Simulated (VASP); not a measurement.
The system is WCl.

```
W Cl
1.0
     1.73826   -2.51480    0.00000
     1.73826    2.51480    0.00000
     0.00000    0.00000    4.78192
W Cl
1 1
Direct
  0.00000 0.00000 0.00000
  0.50000 0.50000 0.50000
```

The cell was generated, and may not be a known phase.

```yaml
Program: VASP 6.6.1
Task: relaxation of cell and atoms
Functional: PBE
Potentials_or_basis: VASP PAW PBE potentials, release 64 (W_sv, Cl)
Cutoff: 500 eV
k_mesh: 7 × 7 × 4
Occupations: gaussian, width 0.2 eV
Spin: no spin polarisation
```

At the start: pressure -19.0 GPa; volume 20.90 Å³/atom.

Task: How do energy, volume and symmetry change on relaxing?

Result: Over 10 steps the energy falls by 555.6 meV/atom and the volume is 16.85 Å³/atom (-19.4 %); space group Cmmm (No. 65, to 0.1 Å) before and after.

The path:
| step | energy change (eV) | largest force (eV/Å) | pressure (GPa) | volume (Å³) |
| --- | --- | --- | --- | --- |
| 1 | 0.0000 | 0.0000 | -19.03 | 41.81 |
| 2 | -0.3994 | 0.0000 | 35.07 | 28.38 |
| 3 | -0.8052 | 0.0000 | 2.08 | 32.91 |
| 4 | -1.0104 | 0.0000 | 4.01 | 32.47 |
| 5 | -0.8399 | 0.0000 | 17.53 | 31.36 |
| 6 | -1.0600 | 0.0000 | 5.98 | 32.23 |
| 7 | -1.0627 | 0.0000 | 9.13 | 31.94 |
| 8 | -1.0706 | 0.0000 | 7.74 | 32.06 |
| 9 | -1.0539 | 0.0000 | -6.91 | 35.82 |
| 10 | -1.1112 | 0.0000 | 0.12 | 33.70 |

Final structure:
```
W Cl
1.0
     1.38917   -2.68042    0.00000
     1.38917    2.68042    0.00000
     0.00000    0.00000    4.52523
W Cl
1 1
Direct
  0.00000 0.00000 0.00000
  0.50000 0.50000 0.50000
```

Caveat: the volume moved by over 15 % at a fixed basis, so the end points are rough; an odd number of electrons without spin polarisation forces a metal; a magnetic or distorted state may lie lower.

Timing: the PBE cell relaxation behind this (2 atoms in its input) needed 1.8 min of wall time on one MPI rank of Intel Xeon (Emerald Rapids). Command: `mpirun -np 1 vasp_std > vasp.out`. The host was shared, so the time is rough.
